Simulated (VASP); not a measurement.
# CuSi16 (a cell with a defect) in VASP: further runs

CuSi16 (a cell with a defect) is run at these levels: PBE; tasks: single point.

All numbers are computed with VASP 6.6.1; they aren't measurements. Logs are shortened: lines on timing, memory, paths and dates and some standing lists are left out, and cuts for length are marked.

## Step 1: The cell of the first run

The cell holds a defect, 17 atoms: a = 7.679 Å, b = 7.679 Å, c = 7.679 Å, α = 60.00°, β = 60.00°, γ = 60.00°.

## Step 2: Single point, PBE, collinear spin

INCAR

```
  ALGO = Normal
  EDIFF = 1E-6
  ENCUT = 520
  GGA = PE
  ISIF = 2
  ISMEAR = 0
  ISPIN = 2
  LASPH = T
  LCHARG = T
  LELF = T
  LMAXMIX = 4
  LORBIT = 11
  LREAL = Auto
  LVHAR = T
  LWAVE = F
  MAGMOM = 0 0 0 0 0 0 0 0 0 0 0 0 0 0 0 0 1
  NBANDS = 56
  NELM = 150
  PREC = Accurate
  SIGMA = 0.02
```

KPOINTS

```
k-points
0
Gamma
  2 2 2
```

POSCAR

```
CuSi16
1.0
    0.0000000000      5.4300000000      5.4300000000
    5.4300000000      0.0000000000      5.4300000000
    5.4300000000      5.4300000000      0.0000000000
Si Cu
16 1
Direct
   -0.0104103007     -0.0102578154      0.0305513274
    0.1259317726      0.1260777093      0.1311969961
    0.0068253298      0.0069731118      0.5034333989
    0.1133775334      0.1135254579      0.6592084067
    0.0079702435      0.4989729684     -0.0062776092
    0.1259330277      0.6164184587      0.1312066929
    0.0068189112      0.4824048806      0.5034425180
    0.1418496710      0.6181320642      0.6215183451
    0.4988265642      0.0081200570     -0.0062803468
    0.6162657848      0.1260802357      0.1312108904
    0.4822567251      0.0069652444      0.5034457533
    0.6179870611      0.1419952394      0.6215146640
    0.4988229718      0.4989686988     -0.0062879199
    0.6347512078      0.6349009506      0.0950708818
    0.5110028203      0.5111484019      0.4663350526
    0.6179921062      0.6181402443      0.6215066365
    0.8134635702      0.8136097922      0.5589539123
```

Potentials or basis: VASP PAW PBE potentials, release 64 (Si, Cu).

Started as:

```bash
> cat potpaw_PBE.64/Si/POTCAR potpaw_PBE.64/Cu/POTCAR > POTCAR
> mpirun -np 1 vasp_std > vasp.out
```

OUTCAR:

```text
EDIFF = 1E-6
   ENCUT = 520
   GGA = PE
   ISIF = 2
   ISMEAR = 0
   ISPIN = 2
   LASPH = T
   LORBIT = 11
   LREAL = Auto
   NELM = 150
   PREC = Accurate

 ion  position               nearest neighbor table
   1  0.990  0.990  0.031-   4 2.33  10 2.35   6 2.35   2 2.35
   2  0.126  0.126  0.131-   3 2.33   9 2.34   5 2.34   1 2.35
   3  0.007  0.007  0.503-   4 2.32   2 2.33  17 2.35  12 2.44   8 2.44
   4  0.113  0.114  0.659-  11 2.32   7 2.32   3 2.32   1 2.33
   5  0.008  0.499  0.994-   8 2.33   6 2.34   2 2.34  14 2.35
   6  0.126  0.616  0.131-   7 2.33  13 2.34   5 2.34   1 2.35
   7  0.007  0.482  0.503-   4 2.32   6 2.33  17 2.35  16 2.44   8 2.44
   8  0.142  0.618  0.622-  15 2.32   5 2.33  17 2.36   7 2.44   3 2.44
   9  0.499  0.008  0.994-  12 2.33  10 2.34   2 2.34  14 2.35
  10  0.616  0.126  0.131-  11 2.33  13 2.34   9 2.34   1 2.35
  11  0.482  0.007  0.503-   4 2.32  10 2.33  17 2.35  16 2.44  12 2.44
  12  0.618  0.142  0.622-  15 2.32   9 2.33  17 2.36  11 2.44   3 2.44
  13  0.499  0.499  0.994-  16 2.33  10 2.34   6 2.34  14 2.35
  14  0.635  0.635  0.095-  15 2.33  13 2.35   9 2.35   5 2.35
  15  0.511  0.511  0.466-  16 2.32  12 2.32   8 2.32  14 2.33
  16  0.618  0.618  0.622-  15 2.32  13 2.33  17 2.36  11 2.44   7 2.44
  17  0.813  0.814  0.559-   7 2.35  11 2.35   3 2.35  16 2.36  12 2.36   8 2.36

  LATTYP: Found a face centered cubic cell.
 ALAT       =    10.8600000000

  Lattice vectors:

 A1 = (   0.0000000000,   5.4300000000,   5.4300000000)
 A2 = (   5.4300000000,   0.0000000000,   5.4300000000)
 A3 = (   5.4300000000,   5.4300000000,   0.0000000000)

Analysis of symmetry for initial positions (statically):
=====================================================================
 Subroutine PRICEL returns:
 Original cell was already a primitive cell.

 Routine SETGRP: Setting up the symmetry group for a
 face centered cubic supercell.

 Subroutine GETGRP returns: Found  2 space group operations
 (whereof  1 operations were pure point group operations)
 out of a pool of 48 trial point group operations.

The static configuration has the point symmetry C_1 .
 The point group associated with its full space group is C_1h.

Analysis of symmetry for dynamics (positions and initial velocities):
=====================================================================
 Subroutine PRICEL returns:
 Original cell was already a primitive cell.

 Routine SETGRP: Setting up the symmetry group for a
 face centered cubic supercell.

 Subroutine GETGRP returns: Found  2 space group operations
 (whereof  1 operations were pure point group operations)
 out of a pool of 48 trial point group operations.

The dynamic configuration has the point symmetry C_1 .
 The point group associated with its full space group is C_1h.

Analysis of structural, dynamic, and magnetic symmetry:
=====================================================================
 Subroutine PRICEL returns:
 Original cell was already a primitive cell.

 Routine SETGRP: Setting up the symmetry group for a
 face centered cubic supercell.

 Subroutine GETGRP returns: Found  2 space group operations
 (whereof  1 operations were pure point group operations)
 out of a pool of 48 trial point group operations.

The overall configuration has the point symmetry C_1 .
 The point group associated with its full space group is C_1h.

 Subroutine INISYM returns: Found  2 space group operations
 (whereof  1 operations are pure point group operations),
 and found     1 'primitive' translations

----------------------------------------------------------------------------------------

                                     Primitive cell

  volume of cell :     320.2060

  direct lattice vectors                    reciprocal lattice vectors
     0.000000000  5.430000000  5.430000000    -0.092081031  0.092081031  0.092081031
     5.430000000  0.000000000  5.430000000     0.092081031 -0.092081031  0.092081031
     5.430000000  5.430000000  0.000000000     0.092081031  0.092081031 -0.092081031

  length of vectors
     7.679179644  7.679179644  7.679179644     0.159489025  0.159489025  0.159489025

  position of ions in fractional coordinates (direct lattice)
     0.989589699  0.989742185  0.030551327
     0.125931773  0.126077709  0.131196996
     0.006825330  0.006973112  0.503433399
     0.113377533  0.113525458  0.659208407
     0.007970243  0.498972968  0.993722391
     0.125933028  0.616418459  0.131206693
[... 9 lines left out ...]
     0.617992106  0.618140244  0.621506637
     0.813463570  0.813609792  0.558953912

  ion indices of the primitive-cell ions
   primitive index   ion index
                 1           1
                 2           2
                 3           3
                 4           4
                 5           5
                 6           6
[... 9 lines left out ...]
                16          16
                17          17

----------------------------------------------------------------------------------------

 KPOINTS: k-points

Automatic generation of k-mesh.
 Grid dimensions read from file:
 generate k-points for:    2    2    2

 Generating k-lattice:

  Cartesian coordinates                     Fractional coordinates (reciprocal lattice)
    -0.046040516  0.046040516  0.046040516     0.500000000  0.000000000  0.000000000
     0.046040516 -0.046040516  0.046040516     0.000000000  0.500000000  0.000000000
     0.046040516  0.046040516 -0.046040516     0.000000000  0.000000000  0.500000000

  Length of vectors
     0.079744512  0.079744512  0.079744512

  Shift w.r.t. Gamma in fractional coordinates (k-lattice)
     0.000000000  0.000000000  0.000000000

 Subroutine IBZKPT returns following result:
 ===========================================

 Found      6 irreducible k-points:

 Following reciprocal coordinates:
            Coordinates               Weight
  0.000000  0.000000  0.000000      1.000000
  0.500000  0.000000  0.000000      2.000000
  0.000000  0.000000  0.500000      1.000000
  0.500000  0.500000  0.500000      1.000000
  0.500000  0.500000  0.000000      1.000000
  0.000000  0.500000  0.500000      2.000000
   k-points           NKPTS =      6   k-points in BZ     NKDIM =      6   number of bands    NBANDS=     56
   number of dos      NEDOS =    301   number of ions     NIONS =     17
   total plane-waves  NPLWV = 216000
   dimension x,y,z NGX =    60 NGY =   60 NGZ =   60
   dimension x,y,z NGXF=   120 NGYF=  120 NGZF=  120
   ions per type =              16   1
   NGX,Y,Z   is equivalent  to a cutoff of  12.99, 12.99, 12.99 a.u.
   NGXF,Y,Z  is equivalent  to a cutoff of  25.98, 25.98, 25.98 a.u.
 SYSTEM =  unknown system
   PREC   = accura    normal or accurate (medium, high low for compatibility)
   ISTART =      0    job   : 0-new  1-cont  2-samecut
   ICHARG =      2    charge: 1-file 2-atom 10-const
   ISPIN  =      2    spin polarized calculation?
   LNONCOLLINEAR =      F non collinear calculations
   LSORBIT =      F    spin-orbit coupling
   LASPH  =      T    aspherical Exc in radial PAW
   ENCUT  =  520.0 eV  38.22 Ry    6.18 a.u.  14.28 14.28 14.28*2*pi/ulx,y,z
   NELM   =    150;   NELMIN=  2; NELMDL= -5     # of ELM steps
   EDIFF  = 0.1E-05   stopping-criterion for ELM
   LREAL  =      T    real-space projection
   EDIFFG = 0.1E-04   stopping-criterion for IOM
   NSW    =      0    number of steps for IOM
   IBRION =     -1    ionic relax: 0-MD 1-quasi-New 2-CG
   NFREE  =      0    steps in history (QN), initial steepest desc. (CG)
   ISIF   =      2    stress and relaxation
   ISYM   =      2    0-nonsym 1-usesym 2-fastsym
   POTIM  = 0.5000    time-step for ionic-motion
   TEBEG  =    0.0;   TEEND  =   0.0 temperature during run
   PSTRESS=    0.0 pullay stress
   NELECT =      75.0000    total number of electrons
   NUPDOWN=      -1.0000    fix difference up-down
   EMIN   =  10.00;   EMAX   =-10.00  energy-range for DOS
   EFERMI =   0.00;   METHOD = LEGACY
   ISMEAR =     0;   SIGMA  =   0.02  broadening in eV -4-tet -1-fermi 0-gaus
   EFERMI_NEDOS =   21; number of points for ismear=-14 and -15
   IALGO  =     38    algorithm
   IMIX   =      4    mixing-type and parameters
     AMIX     =   0.40;   BMIX     =  1.00
     AMIX_MAG =   1.60;   BMIX_MAG =  1.00
  volume/ion in A,a.u.               =      18.84       127.11
  Fermi-wavevector in a.u.,A,eV,Ry     =   1.009142  1.907001 13.855720  1.018367
  Thomas-Fermi vector in A             =   2.142052
   LORBIT       =     11    0 simple, 1 ext, 2 COOP (PROOUT), +10 PAW based schemes
   GGA     = PE    functional components
   LHFCALC =     F    Hartree Fock is set to
   AEXX    =    0.0000 exact exchange contribution
   IVDW    =     0    specifies the selected vdW correction
   LEPSILON=     F    determine dielectric tensor
   LRPA    =     F    only Hartree local field effects (RPA)
 spin polarized calculation
 Gauss-broadening in eV      SIGMA  =   0.02
  energy-cutoff  :      520.00
  volume of cell :      320.21
 maximum number of plane-waves:      8646
 NGX is ok and might be reduce to    60

 number of electron      75.0000001 magnetization       0.0070636

 number of electron      75.0000001 magnetization      -0.1646679

 Free energy of the ion-electron system (eV)
  ---------------------------------------------------
  ext. energy  EPLUGINS =         0.00000000
  ---------------------------------------------------
  free energy    TOTEN  =       -87.47844517 eV

  energy without entropy =      -87.47628658  energy(sigma->0) =      -87.47736587

 E-fermi :   6.9113     XC(G=0):  -9.6841

 val. band max:        6.9051608865   @ k =   0.0000   0.0000   0.0000
 cond. band min:       6.9452038400   @ k =   0.0000   0.0000   0.5000
 fundamental gap:      0.0400429536
 Fermi energy:         6.9112667321

 spin component 1

 k-point     1 :       0.0000    0.0000    0.0000
  band No.  band energies     occupation
      1      -5.9318      1.00000
      2      -3.5968      1.00000
      3      -3.5171      1.00000
      4      -3.5170      1.00000
      5      -3.5125      1.00000
      6      -1.9821      1.00000
[... 41 lines left out ...]
     48       8.4394      0.00000
     49       8.4394      0.00000
[... 258 lines left out ...]
     48      10.4038      0.00000
     49      10.4087      0.00000
 Fermi energy:         6.9112667321

 spin component 2

 k-point     1 :       0.0000    0.0000    0.0000
  band No.  band energies     occupation
      1      -5.9424      1.00000
      2      -3.6037      1.00000
      3      -3.5250      1.00000
      4      -3.5250      1.00000
      5      -3.5225      1.00000
      6      -1.9937      1.00000
[... 41 lines left out ...]
     48       8.4250      0.00000
     49       8.4250      0.00000
[... 258 lines left out ...]
     48      10.3871      0.00000
     49      10.3946      0.00000
 [bands above 49 left out]

------------------------ aborting loop because EDIFF is reached ----------------------------------------

  FORCE on cell =-STRESS in cart. coord.  units (eV):
  Direction    XX          YY          ZZ          XY          YZ          ZX
  --------------------------------------------------------------------------------------
  -------------------------------------------------------------------------------------
  Total        8.7015319      8.7015319      8.7021768      0.4573258     -0.4586631     -0.4586632
  in kB       43.5388359     43.5388359     43.5420630      2.2882674     -2.2949590     -2.2949593
  external PRESSURE =      43.5399116 kB  Pullay stress =       0.0000000 kB

 VOLUME and BASIS-vectors are now :
 -----------------------------------------------------------------------------
  energy-cutoff  :      520.00
  volume of cell :      320.21
      direct lattice vectors                 reciprocal lattice vectors
     0.000000000  5.430000000  5.430000000    -0.092081031  0.092081031  0.092081031
     5.430000000  0.000000000  5.430000000     0.092081031 -0.092081031  0.092081031
     5.430000000  5.430000000  0.000000000     0.092081031  0.092081031 -0.092081031

 POSITION                                       TOTAL-FORCE (eV/Angst)
 -----------------------------------------------------------------------------------
      5.54019      5.53937     10.74777        -0.021617     -0.021617      0.021992
      1.39700      1.39621      1.36841         0.002892      0.002892     -0.006346
      2.77151      2.77070      0.07493         0.000005      0.000005      0.016309
      4.19594      4.19514      1.23208         0.024230      0.024230     -0.025235
      8.10534      5.43919      2.75270        -0.002771     -0.004638      0.002648
      4.05960      1.39627      4.03097         0.006363      0.002030     -0.003436
[... 9 lines left out ...]
      6.73128      6.73048      6.71220         0.002045      0.002045     -0.016589
      7.45302      7.45223      8.83501        -0.001273     -0.001273      0.001540
 -----------------------------------------------------------------------------------
    total drift:                               -0.001844      0.008246      0.001062

  FREE ENERGIE OF THE ION-ELECTRON SYSTEM (eV)
  ---------------------------------------------------
  free  energy   TOTEN  =       -87.4784451678 eV

  energy  without entropy=      -87.4762865795  energy(sigma->0) =      -87.47736587

 total charge

# of ion       s       p       d       tot
------------------------------------------
    1        0.740   0.957   0.000   1.697
    2        0.742   0.957   0.000   1.699
    3        0.737   0.951   0.000   1.688
    4        0.752   0.945   0.000   1.697
    5        0.742   0.957   0.000   1.699
    6        0.742   0.957   0.000   1.699
[... 9 lines left out ...]
   16        0.737   0.950   0.000   1.688
   17        0.505   0.467   9.213  10.185
--------------------------------------------------
tot         12.367  15.716   9.213  37.296

 magnetization (x)

# of ion       s       p       d       tot
------------------------------------------
    1        0.000   0.000   0.000   0.000
    2       -0.001  -0.000   0.000  -0.001
    3       -0.001  -0.000   0.000  -0.002
    4       -0.002  -0.003   0.000  -0.005
    5       -0.001  -0.000   0.000  -0.001
    6       -0.001  -0.000   0.000  -0.001
[... 9 lines left out ...]
   16       -0.001  -0.000   0.000  -0.002
   17       -0.015  -0.000   0.001  -0.014
--------------------------------------------------
tot         -0.031  -0.010   0.001  -0.039
```

Run time: 30 min. Hardware: 1 thread of AMD EPYC 7R43 (Zen 3), shared host; peak memory 0.64 GiB.

Results:

```yaml
Free_energy: -87.4784 eV
Pressure: 4.4 GPa
Largest_force: 0.046 eV/Å
Net_moment: -0.16 μB per cell
Valence_electrons_inside_the_program's_atomic_spheres: Si 1.70, 1.69 (each value once); Cu 10.19
```

Forces on the atoms (eV/Å):
```
Si  -0.022 -0.022  0.022
Si   0.003  0.003 -0.006
Si   0.000  0.000  0.016
Si   0.024  0.024 -0.025
Si  -0.003 -0.005  0.003
Si   0.006  0.002 -0.003
Si  -0.017  0.000  0.000
Si   0.002  0.016 -0.002
Si  -0.005 -0.003  0.003
Si   0.002  0.006 -0.003
Si   0.000 -0.017  0.000
Si   0.016  0.002 -0.002
Si  -0.002 -0.002  0.006
Si   0.021  0.021 -0.019
Si  -0.026 -0.026  0.027
Si   0.002  0.002 -0.017
Cu  -0.001 -0.001  0.002
```

Caveat: the k points lie up to 0.50 Å⁻¹ apart.

## Step 3: Single point, PBE, collinear spin

INCAR

```
PREC     = Accurate       # precision mode
ENCUT    = 520            # plane-wave cutoff, eV
EDIFF    = 1E-7           # SCF threshold, eV
ISMEAR   = 0              # smearing method
SIGMA    = 0.02           # smearing width, eV
LREAL    = Auto         
LASPH    = True           # aspherical terms in the spheres
NELM     = 150            # most SCF steps
ALGO     = Normal         # electronic algorithm
ISIF     = 2              # what is computed and relaxed
LWAVE    = False          # write WAVECAR
LCHARG   = False          # write CHGCAR
ISPIN    = 2              # spin polarisation
MAGMOM   = 0 0 0 0 0 0 0 0 0 0 0 0 0 0 0 0 1 # initial moments
LORBIT   = 11             # projections on sites
LMAXMIX  = 4              # l up to which the mixer works
GGA      = PE             # functional
NBANDS   = 56             # bands
```

KPOINTS

```
regular mesh
0
Gamma
  2 2 2
```

POSCAR

```
CuSi16
1.0
    0.0000000000      5.4300000000      5.4300000000
    5.4300000000      0.0000000000      5.4300000000
    5.4300000000      5.4300000000      0.0000000000
Si Cu
16 1
Direct
    0.0074262640      0.0069871062     -0.0178649166
    0.1265447013      0.1261092326      0.1161216226
   -0.0096959980     -0.0101347290      0.4894134826
    0.1140566976      0.1136242356      0.6131803806
    0.0087046736      0.4989985404     -0.0014397054
    0.1426154586      0.6181529853      0.1177082177
    0.0074268556      0.4825803413      0.5065450573
    0.1265399920      0.6165734026      0.6256679827
    0.4994352388      0.0082615412     -0.0014326440
    0.6185904085      0.1421790272      0.1177070248
    0.4830127348      0.0069950290      0.5065522300
    0.6170125566      0.1261074494      0.6256709157
    0.5117189067      0.5112841759      0.0108509203
    0.6354724547      0.6350285972      0.1345879221
    0.4994346595      0.4990050474      0.5078211110
    0.6185825983      0.6181439016      0.6417455216
    0.8135772974      0.8131417161      0.3127012470
```

Potentials or basis: VASP PAW PBE potentials, release 64 (Si, Cu).

Started as:

```bash
> cat potpaw_PBE.64/Si/POTCAR potpaw_PBE.64/Cu/POTCAR > POTCAR
> mpirun -np 1 vasp_std > vasp.out
```

It took 25 min on 1 thread of AMD EPYC 7R43 (Zen 3), shared host; peak memory 0.65 GiB.

It converged, with:

* Free energy: -87.4785 eV
* Pressure: 4.3 GPa
* Largest force: 0.044 eV/Å
* Net moment: -0.16 μB per cell
* Valence electrons inside the program's atomic spheres: Si 1.69, 1.70 (each value once); Cu 10.19

Forces in eV/Å, atoms in the order of the input:
```
Si   0.000  0.000  0.020
Si  -0.003 -0.003 -0.006
Si   0.021  0.021  0.021
Si  -0.025 -0.025 -0.024
Si   0.004  0.003  0.003
Si  -0.017 -0.001 -0.001
Si   0.000  0.019  0.000
Si  -0.003 -0.006 -0.002
Si   0.003  0.004  0.003
Si  -0.001 -0.017 -0.001
Si   0.019  0.000  0.000
Si  -0.006 -0.003 -0.002
Si   0.026  0.026  0.024
Si  -0.020 -0.020 -0.021
Si   0.003  0.003  0.004
Si  -0.001 -0.001 -0.017
Cu   0.001  0.001  0.001
```

Stress tensor (GPa, compression positive):
```
4.34 0.24 0.23
0.24 4.34 0.23
0.23 0.23 4.34
```

Levels at points of the mesh, in eV from the Fermi level:
Spin up:
```csv
k point,band 33,band 34,band 35,band 36,band 37,band 38,band 39,band 40,band 41,band 42
"(0.00, 0.00, 0.00)",-1.68,-1.68,-1.00,-0.65,-0.53,-0.48,-0.48,-0.01,-0.01,0.20
"(0.50, 0.00, 0.00)",-2.53,-1.59,-1.54,-1.43,-1.24,0.14,0.49,0.55,0.74,0.84
"(0.00, 0.00, 0.50)",-2.53,-1.59,-1.54,-1.43,-1.24,0.14,0.49,0.55,0.74,0.84
"(0.50, 0.50, 0.50)",-2.74,-1.46,-1.46,-1.02,-1.02,0.03,0.45,0.93,0.93,0.96
"(0.50, 0.50, 0.00)",-2.33,-2.20,-2.01,-2.00,-1.68,0.18,0.27,1.36,1.53,1.65
"(0.00, 0.50, 0.50)",-2.33,-2.20,-2.01,-2.00,-1.68,0.18,0.27,1.36,1.53,1.65
```
Spin down:
```tsv
k point	band 33	band 34	band 35	band 36	band 37	band 38	band 39	band 40	band 41	band 42
(0.00, 0.00, 0.00)	-1.68	-1.68	-1.02	-0.67	-0.55	-0.49	-0.49	-0.03	-0.03	0.19
(0.50, 0.00, 0.00)	-2.54	-1.60	-1.55	-1.44	-1.25	0.13	0.48	0.53	0.72	0.82
(0.00, 0.00, 0.50)	-2.54	-1.60	-1.55	-1.44	-1.25	0.13	0.48	0.53	0.72	0.82
(0.50, 0.50, 0.50)	-2.74	-1.47	-1.47	-1.03	-1.03	-0.01	0.44	0.92	0.92	0.96
(0.50, 0.50, 0.00)	-2.34	-2.20	-2.02	-2.00	-1.69	0.16	0.25	1.34	1.52	1.64
(0.00, 0.50, 0.50)	-2.34	-2.20	-2.02	-2.00	-1.69	0.16	0.25	1.34	1.52	1.64
```

Caveat: the k points lie up to 0.50 Å⁻¹ apart.
